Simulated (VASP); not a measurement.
Write the native input for VASP 6.6.1 that does the following.

| Item | Value |
| --- | --- |
| Task | electric field gradients |
| Functional | PBE |
| Potentials or basis | VASP PAW PBE potentials, release 64 (Mo_sv) |
| Cutoff | 400 eV |
| k mesh | 11 × 11 × 11 |
| Occupations | fermi-dirac, width 0.05 eV |
| Spin | no spin polarisation |
| Dipole correction | no |
| Further INCAR settings | ALGO = Normal; EDIFF = 1e-08; NBANDS = 21 |

The structure of Mo lies in POSCAR:

```
Mo
1.0
    0.0000000000      2.7958731180      2.7958731180
    2.7958731180      0.0000000000      2.7958731180
    2.7958731180      2.7958731180      0.0000000000
Mo
2
Direct
    0.0000000000      0.0000000000      0.0000000000
    0.2500000000      0.2500000000      0.2500000000
```

This isn't the form of Mo at room conditions, which is bcc.

These files were run (other wordings do the same):

INCAR

```
SYSTEM = Mo
PREC = Accurate
ENCUT = 400
EDIFF = 1E-8
ISMEAR = -1
SIGMA = 0.05
LREAL = .False.
LASPH = .True.
NELM = 120
ALGO = Normal
ISIF = 2
LWAVE = .False.
LCHARG = .False.
GGA = PE
LEFG = .True.
NBANDS = 21
GGA_COMPAT = .False.
```

KPOINTS

```
regular mesh
0
Gamma
  11 11 11
  0 0 0
```

Potentials or basis: VASP PAW PBE potentials, release 64 (Mo_sv).

Launch:

```sh
$ cat potpaw_PBE.64/Mo_sv/POTCAR > POTCAR
$ mpirun -np 1 vasp_std > vasp.out
```

Results of the run:

```
Pressure                                : 5.8 GPa
Band gap on the k mesh                  : zero (bands 14 and 15 overlap by 0.44 eV)
Largest electric field gradient by atom : under 0.05 V/Å² on every atom
```

Caveat: the cell stands under pressure.

Wall time 78 s on 1 thread of Intel Xeon 8481C, with other jobs on the host, peak memory 0.16 GiB.
